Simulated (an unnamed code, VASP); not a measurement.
Zr3CdC in VASP and in the unnamed code

```
Zr Cd C
1.0
     4.52592    0.00000    0.00000
     0.00000    4.52592    0.00000
     0.00000    0.00000    4.52592
Zr Cd C
3 1 1
Direct
  0.00000 0.50000 0.50000
  0.50000 0.00000 0.50000
  0.50000 0.50000 0.00000
  0.00000 0.00000 0.00000
  0.50000 0.50000 0.50000
```

Alike in both runs: task single point; functional PBE; k mesh 8 × 8 × 8; occupations gaussian, width 0.1 eV; no spin polarisation.

```csv
,VASP,unnamed code
version,VASP 6.6.1,unnamed code
potentials or method,"VASP PAW PBE potentials, release 64 (Zr_sv, Cd, C)","scalar-relativistic, plane waves, PAW"
plane-wave cutoff (eV),520,420
valence electrons in the cell,52,60
```

|  | VASP | unnamed code | unnamed code less VASP |
| --- | --- | --- | --- |
| gap on the k mesh at the Fermi level (eV) | none | none | - |
| pressure (GPa) | 4.4 | 4.2 | -0.18 |

A gap of «none» marks a metal or a gap that the smearing closes. VASP's potentials hold 52 valence electrons a cell and the unnamed code's 60, so a difference there can come from the potentials and not from the codes.

Time and hardware:

|  | VASP | unnamed code |
| --- | --- | --- |
| wall time | not given | 1.7 s |
| run on | 1 core | 1 thread |
| processor | Intel Xeon 6975P-C (Granite Rapids) | AMD EPYC 9R45 (Zen 5) |
| launch command | `mpirun -np 1 vasp_std > vasp.out` | `dft run input.yaml --threads 1 --pin off --max-ram 2048MiB --backend cpu --events-out ev --progress --plain --runs-dir out` |

Each time is that of a single run on a host shared with other jobs, which can slow it. A run may also have computed things that aren't shown. The unnamed code was a development build.
